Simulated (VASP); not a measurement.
# Sn25S23 (a cell with a defect) in VASP: single point with PBE

Aim: the single point of Sn25S23 (a cell with a defect) with PBE.

Everything below comes from runs of VASP 6.6.1. Logs are shortened: lines on timing, memory, paths and dates and some standing lists are left out, and cuts for length are marked.

### Step 1. The cell of the first run

The cell holds a defect, 48 atoms: a = 11.831 Å, b = 11.877 Å, c = 11.877 Å, α = 62.67°, β = 60.13°, γ = 60.13°.

### Step 2. Single point, PBE

INCAR reads:

```
PREC     = Accurate       # precision mode
ENCUT    = 520            # plane-wave cutoff, eV
EDIFF    = 1E-6           # SCF threshold, eV
ISMEAR   = 0              # smearing method
SIGMA    = 0.02           # smearing width, eV
LREAL    = Auto         
LASPH    = T              # aspherical terms in the spheres
NELM     = 100            # most SCF steps
ALGO     = Normal         # electronic algorithm
ISIF     = 2              # what is computed and relaxed
LWAVE    = F              # write WAVECAR
LCHARG   = T              # write CHGCAR
GGA      = PE             # functional
LELF     = T              # ELF
LVHAR    = T            
NBANDS   = 274            # bands
LUSENCCL = F
```

KPOINTS reads:

```
Automatic mesh
0
Gamma
  2 2 2
```

POSCAR reads:

```
Sn25S23
1.0
    0.0000000000     11.8313386971      0.0000000000
   -6.1759984424      5.9156693486      8.2411842951
    6.1759984424      5.9156693486      8.2411842951
Sn S
25 23
Direct
    0.9202295687      0.8541666667      0.5208333333
    0.1872025734      0.9394182358      0.9398103928
    0.6914312019      0.4351896072      0.4355817642
    0.4386842684      0.6905361489      0.6844638511
    0.1872025734      0.2731437261      0.6060849025
    0.9430586810      0.5230359448      0.8519640552
    0.6914312019      0.7689150975      0.1018562739
    0.1956287095      0.5980973467      0.2647640133
    0.4386842684      0.0177971844      0.3572028156
    0.6834900695      0.1102359867      0.7769026533
    0.4409069493      0.3541666667      0.0208333333
    0.9430586810      0.1852973885      0.1897026115
    0.8100589114      0.7264833529      0.3931500196
    0.0536778454      0.8187019616      0.8200924912
    0.5631310251      0.3073663359      0.3116385430
    0.3174722982      0.5549075088      0.5562980384
    0.0536778454      0.1534258246      0.4853686283
    0.8071359039      0.4009669974      0.7300281237
    0.5631310251      0.6449718763      0.9740330026
    0.0642866503      0.4752535422      0.1419202089
    0.3174722982      0.8896313717      0.2215741754
    0.5546922839      0.9818499804      0.6485166471
    0.3064604014      0.2330797911      0.8997464578
    0.8071359039      0.0633614570      0.0676336641
    0.1788779026      0.8541666667      0.5208333333
    0.4179724231      0.9336636694      0.9246956106
    0.9013317031      0.4503043894      0.4413363306
    0.6597925391      0.6817267414      0.6932732586
    0.4179724231      0.2580289440      0.6003303361
    0.1627812670      0.5144798898      0.8605201102
    0.9013317031      0.7746696639      0.1169710560
    0.4073336467      0.6068062033      0.2734728700
    0.6597925391      0.0266065919      0.3483934081
    0.9126127200      0.1015271300      0.7681937967
    0.6590050306      0.3541666667      0.0208333333
    0.1627812670      0.1938534435      0.1811465565
    0.5801053405      0.7351705088      0.4018371755
    0.8426102091      0.8057540925      0.8152073872
    0.3382822768      0.3191302532      0.3101642879
    0.0885716887      0.5597926128      0.5692459075
    0.8426102091      0.1485407205      0.4724207592
    0.5925768179      0.3892030801      0.7315023788
    0.3382822768      0.6434976212      0.9857969199
    0.8364628854      0.4840904546      0.1507571212
    0.0885716887      0.9025792408      0.2264592795
    0.3421130249      0.9731628245      0.6398294912
    0.0963104612      0.2242428788      0.8909095454
    0.5925768179      0.0648357121      0.0558697468
```

Potentials or basis: VASP PAW PBE potentials, release 64 (Sn_d, S).

The run is started by

```
> cat potpaw_PBE.64/Sn_d/POTCAR potpaw_PBE.64/S/POTCAR > POTCAR
> mpirun -np 1 vasp_std > vasp.out
```

OUTCAR:

```text
PREC = Accurate
   ENCUT = 520
   EDIFF = 1E-6
   ISMEAR = 0
   LREAL = Auto
   LASPH = T
   NELM = 100
   ISIF = 2
   GGA = PE

 ion  position               nearest neighbor table
   1  0.920  0.854  0.521-  45 2.98  41 2.98  40 2.98  38 2.98  25 3.06  22 3.51  13 3.51
   2  0.187  0.939  0.940-  26 2.61  47 2.85  45 2.89  43 2.97  46 3.02  14 3.60  24 3.65
   3  0.691  0.435  0.436-  27 2.61  44 2.85  41 2.89  42 2.97  37 3.02  16 3.60  15 3.65
   4  0.439  0.691  0.684-  28 2.62  37 2.83  46 2.83  42 3.02  43 3.02  25 3.68  14 3.70  16 3.70

   5  0.187  0.273  0.606-  29 2.61  47 2.85  40 2.89  39 2.97  46 3.02  17 3.60  18 3.65
   6  0.943  0.523  0.852-  30 2.60  40 2.84  38 2.84  47 3.00  44 3.00  19 3.65  18 3.65
   7  0.691  0.769  0.102-  31 2.61  44 2.85  38 2.89  48 2.97  37 3.02  21 3.60  19 3.65
   8  0.196  0.598  0.265-  32 2.61  43 2.79  39 2.79  45 3.06  40 3.06  20 3.63  13 3.71
   9  0.439  0.018  0.357-  33 2.62  37 2.83  46 2.83  48 3.02  39 3.02  25 3.68  17 3.70  21 3.70

  10  0.683  0.110  0.777-  34 2.61  42 2.79  48 2.79  41 3.06  38 3.06  23 3.63  22 3.71
  11  0.441  0.354  0.021-  35 2.58  42 2.91  43 2.91  48 2.91  39 2.91  20 3.62  23 3.62
  12  0.943  0.185  0.190-  36 2.60  45 2.84  41 2.84  47 3.00  44 3.00  15 3.65  24 3.65
  13  0.810  0.726  0.393-  37 2.62  27 2.76  31 2.76  33 3.01  28 3.01   1 3.51   8 3.71
  14  0.054  0.819  0.820-  38 2.61  34 2.83  31 2.98  25 3.00  30 3.05   2 3.60   4 3.70
  15  0.563  0.307  0.312-  39 2.60  33 2.82  29 2.89  35 2.91  32 3.01   3 3.65  12 3.65
[... 8 lines left out ...]
  24  0.807  0.063  0.068-  48 2.60  33 2.82  31 2.89  35 2.91  34 3.01   2 3.65  12 3.65
  25  0.179  0.854  0.521-  16 3.00  14 3.00  21 3.00  17 3.00   1 3.06   9 3.68   4 3.68
[... 21 lines left out ...]
  47  0.096  0.224  0.891-  23 2.59   5 2.85   2 2.85   6 3.00  12 3.00
  48  0.593  0.065  0.056-  24 2.60  10 2.79  11 2.91   7 2.97   9 3.02

  LATTYP: Found a body centered orthorhombic cell.
 ALAT       =    11.8313386971
 B/A-ratio  =     1.0440067013
 C/A-ratio  =     1.3931110428

  Lattice vectors:

 A1 = (   6.1759984424,  -5.9156693486,  -8.2411842951)
 A2 = (  -6.1759984424,   5.9156693485,  -8.2411842951)
 A3 = (   6.1759984424,   5.9156693486,   8.2411842951)

Analysis of symmetry for initial positions (statically):
=====================================================================
 Subroutine PRICEL returns:
 Original cell was already a primitive cell.

 Routine SETGRP: Setting up the symmetry group for a
 body centered orthorhombic supercell.

 Subroutine GETGRP returns: Found  4 space group operations
 (whereof  1 operations were pure point group operations)
 out of a pool of  8 trial point group operations.

The static configuration has the point symmetry C_1 .
 The point group associated with its full space group is C_2v.

Analysis of symmetry for dynamics (positions and initial velocities):
=====================================================================
 Subroutine PRICEL returns:
 Original cell was already a primitive cell.

 Routine SETGRP: Setting up the symmetry group for a
 body centered orthorhombic supercell.

 Subroutine GETGRP returns: Found  4 space group operations
 (whereof  1 operations were pure point group operations)
 out of a pool of  8 trial point group operations.

The dynamic configuration has the point symmetry C_1 .
 The point group associated with its full space group is C_2v.

 Subroutine INISYM returns: Found  4 space group operations
 (whereof  1 operations are pure point group operations),
 and found     1 'primitive' translations

----------------------------------------------------------------------------------------

                                     Primitive cell

  volume of cell :    1204.3721

  direct lattice vectors                    reciprocal lattice vectors
     0.000000000 11.831338697  0.000000000     0.000000000  0.084521289 -0.060670892
    -6.175998442  5.915669349  8.241184295    -0.080958570  0.000000000  0.060670892
     6.175998442  5.915669349  8.241184295     0.080958570 -0.000000000  0.060670892

  length of vectors
    11.831338697 11.876667007 11.876667007     0.104042325  0.101169398  0.101169398
[... 103 lines left out ...]

 KPOINTS: Automatic mesh

Automatic generation of k-mesh.
 Grid dimensions read from file:
 generate k-points for:    2    2    2

 Generating k-lattice:

  Cartesian coordinates                     Fractional coordinates (reciprocal lattice)
     0.000000000  0.042260645 -0.030335446     0.500000000  0.000000000  0.000000000
    -0.040479285  0.000000000  0.030335446     0.000000000  0.500000000  0.000000000
     0.040479285 -0.000000000  0.030335446     0.000000000  0.000000000  0.500000000

  Length of vectors
     0.052021163  0.050584699  0.050584699

  Shift w.r.t. Gamma in fractional coordinates (k-lattice)
     0.000000000  0.000000000  0.000000000

 Subroutine IBZKPT returns following result:
 ===========================================

 Found      5 irreducible k-points:

 Following reciprocal coordinates:
            Coordinates               Weight
  0.000000  0.000000  0.000000      1.000000
  0.500000  0.000000  0.000000      2.000000
  0.000000  0.500000  0.000000      2.000000
  0.500000  0.500000  0.000000      2.000000
  0.000000  0.500000  0.500000      1.000000
   k-points           NKPTS =      5   k-points in BZ     NKDIM =      5   number of bands    NBANDS=    274
   number of dos      NEDOS =    301   number of ions     NIONS =     48
   total plane-waves  NPLWV = 729000
   dimension x,y,z NGX =    90 NGY =   90 NGZ =   90
   dimension x,y,z NGXF=   180 NGYF=  180 NGZF=  180
   ions per type =              25  23
   NGX,Y,Z   is equivalent  to a cutoff of  12.65, 12.60, 12.60 a.u.
   NGXF,Y,Z  is equivalent  to a cutoff of  25.29, 25.20, 25.20 a.u.
 SYSTEM =  unknown system
   PREC   = accura    normal or accurate (medium, high low for compatibility)
   ISTART =      0    job   : 0-new  1-cont  2-samecut
   ICHARG =      2    charge: 1-file 2-atom 10-const
   ISPIN  =      1    spin polarized calculation?
   LNONCOLLINEAR =      F non collinear calculations
   LSORBIT =      F    spin-orbit coupling
   LASPH  =      T    aspherical Exc in radial PAW
   ENCUT  =  520.0 eV  38.22 Ry    6.18 a.u.  22.00 22.08 22.08*2*pi/ulx,y,z
   NELM   =    100;   NELMIN=  2; NELMDL= -5     # of ELM steps
   EDIFF  = 0.1E-05   stopping-criterion for ELM
   LREAL  =      T    real-space projection
   EDIFFG = 0.1E-04   stopping-criterion for IOM
   NSW    =      0    number of steps for IOM
   IBRION =     -1    ionic relax: 0-MD 1-quasi-New 2-CG
   NFREE  =      0    steps in history (QN), initial steepest desc. (CG)
   ISIF   =      2    stress and relaxation
   ISYM   =      2    0-nonsym 1-usesym 2-fastsym
   POTIM  = 0.5000    time-step for ionic-motion
   TEBEG  =    0.0;   TEEND  =   0.0 temperature during run
   PSTRESS=    0.0 pullay stress
   NELECT =     488.0000    total number of electrons
   NUPDOWN=      -1.0000    fix difference up-down
   EMIN   =  10.00;   EMAX   =-10.00  energy-range for DOS
   EFERMI =   0.00;   METHOD = LEGACY
   ISMEAR =     0;   SIGMA  =   0.02  broadening in eV -4-tet -1-fermi 0-gaus
   EFERMI_NEDOS =   21; number of points for ismear=-14 and -15
   IALGO  =     38    algorithm
   IMIX   =      4    mixing-type and parameters
     AMIX     =   0.40;   BMIX     =  1.00
     AMIX_MAG =   1.60;   BMIX_MAG =  1.00
  volume/ion in A,a.u.               =      25.09       169.32
  Fermi-wavevector in a.u.,A,eV,Ry     =   1.211419  2.289251 19.967054  1.467537
  Thomas-Fermi vector in A             =   2.346936
   LORBIT       =      0    0 simple, 1 ext, 2 COOP (PROOUT), +10 PAW based schemes
   GGA     = PE    functional components
   LHFCALC =     F    Hartree Fock is set to
   AEXX    =    0.0000 exact exchange contribution
   IVDW    =     0    specifies the selected vdW correction
   LEPSILON=     F    determine dielectric tensor
   LRPA    =     F    only Hartree local field effects (RPA)
 non-spin polarized calculation
 Gauss-broadening in eV      SIGMA  =   0.02
  energy-cutoff  :      520.00
  volume of cell :     1204.37
 maximum number of plane-waves:     32452
 NGX is ok and might be reduce to    90
   NGX = 43   NGY = 45   NGZ = 45

 number of electron     488.0000014 magnetization

 Free energy of the ion-electron system (eV)
  ---------------------------------------------------
  ext. energy  EPLUGINS =         0.00000000
  ---------------------------------------------------
  free energy    TOTEN  =      -209.00040066 eV

  energy without entropy =     -208.99901696  energy(sigma->0) =     -208.99970881

 E-fermi :   6.2240     XC(G=0):  -9.7179

 val. band max:        6.2058938723   @ k =   0.0000   0.5000   0.5000
 cond. band min:       6.2477071533   @ k =   0.5000   0.0000   0.0000
 fundamental gap:      0.0418132810
 Fermi energy:         6.2239952513

 k-point     1 :       0.0000    0.0000    0.0000
  band No.  band energies     occupation
      1     -15.6555      2.00000
      2     -15.6553      2.00000
      3     -15.6082      2.00000
      4     -15.6074      2.00000
      5     -15.6025      2.00000
      6     -15.4235      2.00000
[... 1284 lines left out ...]
    255       8.3335      0.00000
    256       8.3479      0.00000
 [bands above 256 left out]

------------------------ aborting loop because EDIFF is reached ----------------------------------------

  FORCE on cell =-STRESS in cart. coord.  units (eV):
  Direction    XX          YY          ZZ          XY          YZ          ZX
  --------------------------------------------------------------------------------------
  -------------------------------------------------------------------------------------
  Total        3.8072984      0.2110324      3.4109442     -0.0000000      0.0000000      0.0000000
  in kB        5.0648527      0.2807367      4.5375823     -0.0000000      0.0000000      0.0000000
  external PRESSURE =       3.2943905 kB  Pullay stress =       0.0000000 kB

 VOLUME and BASIS-vectors are now :
 -----------------------------------------------------------------------------
  energy-cutoff  :      520.00
  volume of cell :     1204.37
      direct lattice vectors                 reciprocal lattice vectors
     0.000000000 11.831338697  0.000000000     0.000000000  0.084521289 -0.060670892
    -6.175998442  5.915669349  8.241184295    -0.080958570  0.000000000  0.060670892
     6.175998442  5.915669349  8.241184295     0.080958570 -0.000000000  0.060670892

 POSITION                                       TOTAL-FORCE (eV/Angst)
 -----------------------------------------------------------------------------------
     -2.05867     19.02159     11.33163         0.000000     -0.001316      0.000000
      0.00242     13.33175     15.48707        -0.001483     -0.001517     -0.005035
      0.00242     13.33175      7.17619        -0.001483     -0.001517      0.005035
     -0.03750     13.32427     11.33163        -0.002615     -0.002833      0.000000
      2.05624      7.41608      7.24589         0.001483     -0.001517     -0.005035
      2.03146     19.29169     11.33163         0.001763      0.010030      0.000000
[... 40 lines left out ...]
      4.11733      7.73635      9.19018         0.000000     -0.001347      0.004828
     -0.05537      7.72503      0.99476         0.000812     -0.004108     -0.004501
 -----------------------------------------------------------------------------------
    total drift:                                0.000008      0.005507      0.000050

  FREE ENERGIE OF THE ION-ELECTRON SYSTEM (eV)
  ---------------------------------------------------
  free  energy   TOTEN  =      -209.0004006585 eV

  energy  without entropy=     -208.9990169596  energy(sigma->0) =     -208.99970881
```

Run time: 3.5 min. Hardware: 1 × NVIDIA H100 80GB with 1 thread of AMD EPYC 7R13 (Zen 3), shared host; peak memory 2.5 GiB.

What came out:

```
Free energy            : -209.0004 eV
Pressure               : 0.3 GPa
Largest force          : 0.015 eV/Å
Band gap on the k mesh : 0.04 eV
```

Forces on the atoms (eV/Å):
```
Sn   0.000 -0.001  0.000
Sn  -0.001 -0.002 -0.005
Sn  -0.001 -0.002  0.005
Sn  -0.003 -0.003  0.000
Sn   0.001 -0.002 -0.005
Sn   0.002  0.010  0.000
Sn   0.001 -0.002  0.005
Sn   0.000  0.015  0.000
Sn   0.003 -0.003  0.000
Sn   0.000  0.015  0.000
Sn   0.000 -0.013  0.000
Sn  -0.002  0.010  0.000
Sn   0.000  0.003 -0.002
Sn  -0.006 -0.001 -0.003
Sn  -0.007  0.000  0.001
Sn  -0.006 -0.001  0.003
Sn   0.006 -0.001 -0.003
Sn   0.007  0.000 -0.001
Sn   0.007  0.000  0.001
Sn   0.000 -0.003 -0.001
Sn   0.006 -0.001  0.003
Sn   0.000  0.003  0.002
Sn   0.000 -0.003  0.001
Sn  -0.007  0.000 -0.001
Sn   0.000  0.002  0.000
S   -0.005  0.006 -0.001
S   -0.005  0.006  0.001
S    0.001  0.005  0.000
S    0.005  0.006 -0.001
S    0.001 -0.004  0.000
S    0.005  0.006  0.001
S    0.000 -0.006  0.001
S   -0.001  0.005  0.000
S    0.000 -0.006 -0.001
S    0.000  0.006  0.000
S   -0.001 -0.004  0.000
S    0.000  0.002 -0.003
S   -0.004 -0.005 -0.008
S    0.001 -0.004  0.005
S   -0.004 -0.005  0.008
S    0.004 -0.005 -0.008
S   -0.001 -0.004 -0.005
S   -0.001 -0.004  0.005
S    0.000 -0.001 -0.005
S    0.004 -0.005  0.008
S    0.000  0.002  0.003
S    0.000 -0.001  0.005
S    0.001 -0.004 -0.005
```

Stress tensor (GPa, compression positive):
```
0.51 0.00 0.00
0.00 0.03 0.00
0.00 0.00 0.45
```

Caveat: spin-orbit coupling is left out, which moves the levels of the heavy elements.
